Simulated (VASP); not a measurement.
Runs of VASP 6.6.1 on CsI. Symmetry: Fm-3m, No. 225, cubic system. The conventional cell has a = 7.786 Å, b = 7.786 Å, c = 7.786 Å, α = 90.00°, β = 90.00°, γ = 90.00°. Within 5.1 Å of Cs (site symmetry m-3m) lie 6 I at 3.89 Å. Within 5.1 Å of I (site symmetry m-3m) lie 6 Cs at 3.89 Å. 

```csv
level,potentials or basis,cutoff (eV),smearing,gap on the mesh (eV),pressure (GPa)
PBE,"VASP PAW PBE potentials, release 64 (Cs_sv, I)",500,gaussian 0.2 eV,3.91,0.3
LDA,"VASP PAW LDA potentials, release 64 (Cs_sv, I)",500,gaussian 0.01 eV,3.56,-1.2
r2SCAN,"VASP PAW PBE potentials, release 64 (Cs_sv, I)",550,gaussian 0.01 eV,4.46,(a)
PBE,"VASP PAW PBE potentials, release 64 (Cs_sv, I)",500,fermi-dirac 0.5 eV,3.92,0.3
PBE,"VASP PAW PBE potentials, release 64 (Cs_sv, I)",500,methfessel-paxton 0.5 eV,3.92,(b)
```

Alike in all rows: task single point; no spin polarisation; cell as given; k mesh 4 × 4 × 4.

Question: Fill in the values left out.

Answer: (a) 0.0; (b) 0.2.

Caveats: the structure was generated, so it needn't be the stable form of CsI; spin-orbit coupling is left out, which moves the levels of the heavy elements; the PAW data sets were made with another functional, which shifts forces and pressure a little (at least some runs); so wide a smearing shifts energies and pressures (at least some runs).

A k mesh can miss the band edges, and the runs leave out spin-orbit coupling on Cs, I.

Wall-clock times with 2 atoms in the input: LDA single point, 11 s; PBE single point (2 runs), 13 s each; r2SCAN single point, 67 s. They ran on one MPI rank of AMD EPYC 7R13 (Zen 3). Launch command: `mpirun -np 1 vasp_std > vasp.out`. The times give a sense of scale, and aren't a controlled comparison. The hosts were shared with other jobs.
